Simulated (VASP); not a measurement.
# GaF (P4/mmm) in VASP: notebook

Runs on GaF. Level: PBE. Tasks: single point.

Program: VASP 6.6.1. These are calculated values, not measurements. Logs are shortened: lines on timing, memory, paths and dates and some standing lists are left out, and cuts for length are marked.

### Step 1. The cell of the first run

It takes space group P4/mmm (No. 123, tetragonal). Conventional cell: a = 2.829 Å, b = 2.829 Å, c = 3.836 Å, α = 90.00°, β = 90.00°, γ = 90.00°. Ga (site symmetry 4/mmm) has 8 F at 2.77 Å and 10 Ga at 2.83 to 4.00 Å within 4.1 Å. F (site symmetry 4/mmm) has 8 Ga at 2.77 Å and 10 F at 2.83 to 4.00 Å within 4.1 Å.

### Step 2. Single point, PBE (15.35 Å³/atom)

Input file INCAR:

```
PREC = Accurate
ENCUT = 600
EDIFF = 1E-6
ISMEAR = -1
SIGMA = 0.05
LREAL = False
LASPH = True
NELM = 120
ALGO = Normal
ISIF = 2
LWAVE = False
LCHARG = False
GGA = PE
NBANDS = 17
GGA_COMPAT = False
```

Input file KPOINTS:

```
regular mesh
0
Gamma
  9 9 7
```

Input file POSCAR:

```
GaF
1.0
    2.8287068227      0.0000000000      0.0000000000
    0.0000000000      2.8287068227      0.0000000000
    0.0000000000      0.0000000000      3.8361874296
Ga F
1 1
Direct
    0.0000000000      0.0000000000      0.0000000000
    0.5000000000      0.5000000000      0.5000000000
```

Potentials or basis: VASP PAW PBE potentials, release 64 (Ga_d, F).

The run is started by

```sh
$ cat potpaw_PBE.64/Ga_d/POTCAR potpaw_PBE.64/F/POTCAR > POTCAR
$ mpirun -np 1 vasp_std > vasp.out
```

OUTCAR:

```text
PREC = Accurate
   ENCUT = 600
   EDIFF = 1E-6
   ISMEAR = -1
   LREAL = False
   LASPH = True
   NELM = 120
   ISIF = 2
   GGA = PE

 ion  position               nearest neighbor table
   1  0.000  0.000  0.000-
   2  0.500  0.500  0.500-

  LATTYP: Found a simple tetragonal cell.
 ALAT       =     2.8287068227
 C/A-ratio  =     1.3561629642

  Lattice vectors:

 A1 = (   2.8287068227,   0.0000000000,   0.0000000000)
 A2 = (   0.0000000000,   2.8287068227,   0.0000000000)
 A3 = (   0.0000000000,   0.0000000000,   3.8361874296)

Analysis of symmetry for initial positions (statically):
=====================================================================
 Subroutine PRICEL returns:
 Original cell was already a primitive cell.

 Routine SETGRP: Setting up the symmetry group for a
 simple tetragonal supercell.

 Subroutine GETGRP returns: Found 16 space group operations
 (whereof 16 operations were pure point group operations)
 out of a pool of 16 trial point group operations.

The static configuration has the point symmetry D_4h.

Analysis of symmetry for dynamics (positions and initial velocities):
=====================================================================
 Subroutine PRICEL returns:
 Original cell was already a primitive cell.

 Routine SETGRP: Setting up the symmetry group for a
 simple tetragonal supercell.

 Subroutine GETGRP returns: Found 16 space group operations
 (whereof 16 operations were pure point group operations)
 out of a pool of 16 trial point group operations.

The dynamic configuration has the point symmetry D_4h.

 Subroutine INISYM returns: Found 16 space group operations
 (whereof 16 operations are pure point group operations),
 and found     1 'primitive' translations

----------------------------------------------------------------------------------------

                                     Primitive cell

  volume of cell :      30.6956

  direct lattice vectors                    reciprocal lattice vectors
     2.828706823  0.000000000  0.000000000     0.353518432  0.000000000  0.000000000
     0.000000000  2.828706823  0.000000000     0.000000000  0.353518432  0.000000000
[... 79 lines left out ...]
   ISPIN  =      1    spin polarized calculation?
   LNONCOLLINEAR =      F non collinear calculations
   LSORBIT =      F    spin-orbit coupling
   LASPH  =      T    aspherical Exc in radial PAW
   ENCUT  =  600.0 eV  44.10 Ry    6.64 a.u.   5.65  5.65  7.66*2*pi/ulx,y,z
   NELM   =    120;   NELMIN=  2; NELMDL= -5     # of ELM steps
   EDIFF  = 0.1E-05   stopping-criterion for ELM
   LREAL  =      F    real-space projection
   EDIFFG = 0.1E-04   stopping-criterion for IOM
   NSW    =      0    number of steps for IOM
   IBRION =     -1    ionic relax: 0-MD 1-quasi-New 2-CG
   NFREE  =      0    steps in history (QN), initial steepest desc. (CG)
   ISIF   =      2    stress and relaxation
   ISYM   =      2    0-nonsym 1-usesym 2-fastsym
   POTIM  = 0.5000    time-step for ionic-motion
   TEBEG  =    0.0;   TEEND  =   0.0 temperature during run
   PSTRESS=    0.0 pullay stress
   NELECT =      20.0000    total number of electrons
   NUPDOWN=      -1.0000    fix difference up-down
   EMIN   =  10.00;   EMAX   =-10.00  energy-range for DOS
   EFERMI =   0.00;   METHOD = LEGACY
   ISMEAR =    -1;   SIGMA  =   0.05  broadening in eV -4-tet -1-fermi 0-gaus
   EFERMI_NEDOS =   21; number of points for ismear=-14 and -15
   IALGO  =     38    algorithm
   IMIX   =      4    mixing-type and parameters
     AMIX     =   0.40;   BMIX     =  1.00
     AMIX_MAG =   1.60;   BMIX_MAG =  1.00
  volume/ion in A,a.u.               =      15.35       103.57
  Fermi-wavevector in a.u.,A,eV,Ry     =   1.419252  2.681998 27.405903  2.014277
  Thomas-Fermi vector in A             =   2.540292
   LORBIT       =      0    0 simple, 1 ext, 2 COOP (PROOUT), +10 PAW based schemes
   GGA     = PE    functional components
   LHFCALC =     F    Hartree Fock is set to
   AEXX    =    0.0000 exact exchange contribution
   IVDW    =     0    specifies the selected vdW correction
   LEPSILON=     F    determine dielectric tensor
   LRPA    =     F    only Hartree local field effects (RPA)
 non-spin polarized calculation
  energy-cutoff  :      600.00
  volume of cell :       30.70
 maximum number of plane-waves:      1039
 NGX is ok and might be reduce to    24
   NGX = 11   NGY = 11   NGZ = 15

 number of electron      20.0000011 magnetization

 Free energy of the ion-electron system (eV)
  ---------------------------------------------------
  ext. energy  EPLUGINS =         0.00000000
  ---------------------------------------------------
  free energy    TOTEN  =        -7.20426958 eV

  energy without entropy =       -7.20228043  energy(sigma->0) =       -7.20327501

 E-fermi :   2.5525     XC(G=0): -10.2461

 val. band max:        2.4515757433   @ k =   0.4444   0.4444   0.2857
 cond. band min:       2.5693146488   @ k =   0.4444   0.0000   0.0000
 fundamental gap:      0.1177389055
 Fermi energy:         2.5524746184

 k-point     1 :       0.0000    0.0000    0.0000
  band No.  band energies     occupation
      1     -19.2766      2.00000
      2     -12.1025      2.00000
      3     -11.9509      2.00000
      4     -11.7537      2.00000
      5     -11.7537      2.00000
      6     -11.7234      2.00000
[... 457 lines left out ...]
      4     -11.8396      2.00000
      5     -11.7581      2.00000
      6     -11.7339      2.00000
[... 9 lines left out ...]
     16      17.7073      0.00000
     17      21.2347      0.00000

 [... further k-points ...]

------------------------ aborting loop because EDIFF is reached ----------------------------------------

  FORCE on cell =-STRESS in cart. coord.  units (eV):
  Direction    XX          YY          ZZ          XY          YZ          ZX
  --------------------------------------------------------------------------------------
  -------------------------------------------------------------------------------------
  Total        0.5856573      0.5856573     -2.2384850      0.0000000      0.0000000      0.0000000
  in kB       30.5688033     30.5688033   -116.8393370      0.0000000      0.0000000      0.0000000
  external PRESSURE =     -18.5672434 kB  Pullay stress =       0.0000000 kB

 VOLUME and BASIS-vectors are now :
 -----------------------------------------------------------------------------
  energy-cutoff  :      600.00
  volume of cell :       30.70
      direct lattice vectors                 reciprocal lattice vectors
     2.828706823  0.000000000  0.000000000     0.353518432  0.000000000  0.000000000
     0.000000000  2.828706823  0.000000000     0.000000000  0.353518432  0.000000000
     0.000000000  0.000000000  3.836187430     0.000000000  0.000000000  0.260675480

 POSITION                                       TOTAL-FORCE (eV/Angst)
 -----------------------------------------------------------------------------------
      0.00000      0.00000      0.00000         0.000000      0.000000      0.000000
      1.41435      1.41435      1.91809         0.000000      0.000000      0.000000
 -----------------------------------------------------------------------------------
    total drift:                                0.000000      0.000000     -0.000000

  FREE ENERGIE OF THE ION-ELECTRON SYSTEM (eV)
  ---------------------------------------------------
  free  energy   TOTEN  =        -7.2042695839 eV

  energy  without entropy=       -7.2022804303  energy(sigma->0) =       -7.20327501
```

OSZICAR:

```text
N       E                     dE             d eps       ncg     rms          rms(c)
DAV:   1     0.133282724400E+03    0.13328E+03   -0.11429E+04  2178   0.216E+03
DAV:   2     0.270093185071E+01   -0.13058E+03   -0.12179E+03  2280   0.381E+02
DAV:   3    -0.822324774581E+01   -0.10924E+02   -0.10874E+02  2391   0.933E+01
DAV:   4    -0.837854229660E+01   -0.15529E+00   -0.15524E+00  2396   0.112E+01
DAV:   5    -0.838074780762E+01   -0.22055E-02   -0.22054E-02  2445   0.117E+00    0.579E+00
DAV:   6    -0.728094526745E+01    0.10998E+01   -0.39226E+00  2431   0.171E+01    0.249E+00
DAV:   7    -0.723009070597E+01    0.50855E-01   -0.29746E-01  2133   0.390E+00    0.106E+00
DAV:   8    -0.720657978619E+01    0.23511E-01   -0.10439E-01  2304   0.274E+00    0.342E-01
DAV:   9    -0.720401273580E+01    0.25671E-02   -0.59905E-03  2180   0.675E-01    0.860E-02
DAV:  10    -0.720429073755E+01   -0.27800E-03   -0.42028E-04  2273   0.232E-01    0.331E-02
DAV:  11    -0.720427023335E+01    0.20504E-04   -0.88694E-05  2259   0.108E-01    0.889E-03
DAV:  12    -0.720427051203E+01   -0.27868E-06   -0.10981E-05  2190   0.275E-02    0.676E-03
DAV:  13    -0.720426958392E+01    0.92812E-06   -0.13266E-06  1832   0.995E-03
   1 F= -.72042696E+01 E0= -.72032750E+01  d E =-.198915E-02
```

stdout:

```text
POSCAR found type information on POSCAR GaF
 POSCAR found :  2 types and       2 ions
 scaLAPACK will be used
 LDA part: xc-table for (Slater+PW92), standard interpolation
 POSCAR, INCAR and KPOINTS ok, starting setup
 FFT: planning ... GRIDC
 FFT: planning ... GRID_SOFT
 FFT: planning ... GRID
 WAVECAR not read
 entering main loop
```

It took 35 s on 1 thread of Intel Xeon 8259CL, shared host; peak memory 0.17 GiB.

What came out:

| Quantity | Value |
| --- | --- |
| Free energy | -7.2043 eV |
| Pressure | -1.9 GPa |
| Band gap on the k mesh | 0.12 eV (least direct gap 1.61 eV) |

Caveat: an odd mesh through Γ misses points on the zone boundary, where band edges can lie.

### Step 3. Single point, PBE (15.67 Å³/atom)

This run uses another cell than the first one, of 15.67 Å³/atom.

Input file INCAR:

```
ALGO = Normal ; EDIFF = 1E-6
ENCUT = 600 ; GGA = PE
GGA_COMPAT = F ; ISIF = 2
ISMEAR = -1 ; LASPH = T
LCHARG = F ; LREAL = F
LWAVE = F ; NBANDS = 17
NELM = 120 ; PREC = Accurate
SIGMA = 0.05
```

Input file KPOINTS:

```
k-points
0
Gamma
  9 9 7
```

Input file POSCAR:

```
GaF
1.0
    2.8486279496      0.0000000000      0.0000000000
    0.0000000000      2.8486279496      0.0000000000
    0.0000000000      0.0000000000      3.8632037241
Ga F
1 1
Direct
    0.0000000000      0.0000000000      0.0000000000
    0.5000000000      0.5000000000      0.5000000000
```

Potentials or basis: VASP PAW PBE potentials, release 64 (Ga_d, F).

The run is started by

```sh
$ cat potpaw_PBE.64/Ga_d/POTCAR potpaw_PBE.64/F/POTCAR > POTCAR
$ mpirun -np 1 vasp_std > vasp.out
```

OUTCAR:

```text
EDIFF = 1E-6
   ENCUT = 600
   GGA = PE
   ISIF = 2
   ISMEAR = -1
   LASPH = T
   LREAL = F
   NELM = 120
   PREC = Accurate

 ion  position               nearest neighbor table
   1  0.000  0.000  0.000-
   2  0.500  0.500  0.500-

  LATTYP: Found a simple tetragonal cell.
 ALAT       =     2.8486279496
 C/A-ratio  =     1.3561629642

  Lattice vectors:

[... 652 lines left out ...]
      6     -11.9233      2.00000
[... 9 lines left out ...]
     16      17.3983      0.00000
     17      20.8583      0.00000

 [... further k-points ...]

------------------------ aborting loop because EDIFF is reached ----------------------------------------

  FORCE on cell =-STRESS in cart. coord.  units (eV):
  Direction    XX          YY          ZZ          XY          YZ          ZX
  --------------------------------------------------------------------------------------
  -------------------------------------------------------------------------------------
  Total        0.4616235      0.4616235     -2.4790849      0.0000000      0.0000000      0.0000000
  in kB       23.5927960     23.5927960   -126.7018375      0.0000000      0.0000000      0.0000000
  external PRESSURE =     -26.5054152 kB  Pullay stress =       0.0000000 kB

 VOLUME and BASIS-vectors are now :
 -----------------------------------------------------------------------------
  energy-cutoff  :      600.00
  volume of cell :       31.35
      direct lattice vectors                 reciprocal lattice vectors
     2.848627950  0.000000000  0.000000000     0.351046194  0.000000000  0.000000000
     0.000000000  2.848627950  0.000000000     0.000000000  0.351046194  0.000000000
     0.000000000  0.000000000  3.863203724     0.000000000  0.000000000  0.258852515

 POSITION                                       TOTAL-FORCE (eV/Angst)
 -----------------------------------------------------------------------------------
      0.00000      0.00000      0.00000         0.000000      0.000000      0.000000
      1.42431      1.42431      1.93160         0.000000      0.000000      0.000000
 -----------------------------------------------------------------------------------
    total drift:                                0.000000      0.000000     -0.000000

  FREE ENERGIE OF THE ION-ELECTRON SYSTEM (eV)
  ---------------------------------------------------
  free  energy   TOTEN  =        -7.1963450972 eV

  energy  without entropy=       -7.1949666432  energy(sigma->0) =       -7.19565587
```

stdout:

```text
POSCAR found type information on POSCAR GaF
 POSCAR found :  2 types and       2 ions
 scaLAPACK will be used
 LDA part: xc-table for (Slater+PW92), standard interpolation
 POSCAR, INCAR and KPOINTS ok, starting setup
 FFT: planning ... GRIDC
 FFT: planning ... GRID_SOFT
 FFT: planning ... GRID
 WAVECAR not read
 entering main loop
```

It took 35 s on 1 thread of Intel Xeon 8259CL, shared host; peak memory 0.17 GiB.

Results:

| Item | Value |
| --- | --- |
| Free energy | -7.1963 eV |
| Pressure | -2.7 GPa |
| Band gap on the k mesh | 0.18 eV (least direct gap 1.59 eV) |

Stress tensor (GPa, compression positive):
```
  2.36   0.00   0.00
  0.00   2.36   0.00
  0.00   0.00 -12.67
```

Caveat: an odd mesh through Γ misses points on the zone boundary, where band edges can lie.

### Step 4. Single point, PBE (16.00 Å³/atom)

This run uses another cell than the first one, of 16.00 Å³/atom.

Input file INCAR:

```
SYSTEM = GaF
ALGO     = Normal         ! electronic algorithm
EDIFF    = 1E-6           ! SCF threshold, eV
ENCUT    = 600            ! plane-wave cutoff, eV
GGA      = PE             ! functional
GGA_COMPAT= .FALSE.      
ISIF     = 2              ! what is computed and relaxed
ISMEAR   = -1             ! smearing method
LASPH    = .TRUE.         ! aspherical terms in the spheres
LCHARG   = .FALSE.        ! write CHGCAR
LREAL    = .FALSE.        ! projectors in reciprocal space
LWAVE    = .FALSE.        ! write WAVECAR
NBANDS   = 17             ! bands
NELM     = 120            ! most SCF steps
PREC     = Accurate       ! precision mode
SIGMA    = 0.05           ! smearing width, eV
```

Input file KPOINTS:

```
k-points
0
G
  9 9 7
  0 0 0
```

Input file POSCAR:

```
GaF
1.0
    2.8682742805      0.0000000000      0.0000000000
    0.0000000000      2.8682742805      0.0000000000
    0.0000000000      0.0000000000      3.8898473503
Ga F
1 1
Direct
    0.0000000000      0.0000000000      0.0000000000
    0.5000000000      0.5000000000      0.5000000000
```

The run is started by

```sh
$ cat potpaw_PBE.64/Ga_d/POTCAR potpaw_PBE.64/F/POTCAR > POTCAR
$ mpirun -np 1 vasp_std > vasp.out
```

Run time: 33 s. Hardware: 1 thread of Intel Xeon 8259CL, shared host; peak memory 0.17 GiB.

It converged, with:

| Property | Result |
| --- | --- |
| Free energy | -7.1853 eV |
| Pressure | -3.4 GPa |
| Band gap on the k mesh | 0.25 eV (least direct gap 1.58 eV) |

Stress tensor (GPa, compression positive):
```
  1.71   0.00   0.00
  0.00   1.71   0.00
  0.00   0.00 -13.51
```

Levels at points of the mesh, in eV from the valence-band top:
```csv
k point,band 8,band 9,band 10,band 11,band 12,band 13
"(0.00, 0.00, 0.00)",-3.62,-1.95,-1.95,5.75,9.28,10.44
```

Caveat: the cell stands under tension; an odd mesh through Γ misses points on the zone boundary, where band edges can lie.

### Step 5. Overview

| cell | gap on the mesh (eV) | pressure (GPa) |
| --- | --- | --- |
| a = 2.829, b = 2.829, c = 3.836 Å, 2 atoms | 0.12 | -1.9 |
| a = 2.849, b = 2.849, c = 3.863 Å, 2 atoms | 0.18 | -2.7 |
| a = 2.868, b = 2.868, c = 3.890 Å, 2 atoms | 0.25 | -3.4 |

Alike in all rows: task single point; level PBE; potentials or basis VASP PAW PBE potentials, release 64 (Ga_d, F); no spin polarisation; k mesh 9 × 9 × 7; cutoff (eV) 600; smearing fermi-dirac 0.05 eV.

Caveats: an odd mesh through Γ misses points on the zone boundary, where band edges can lie; the cell stands under tension (at least some runs).

Absolute energies hang on the potentials; compare differences alone.
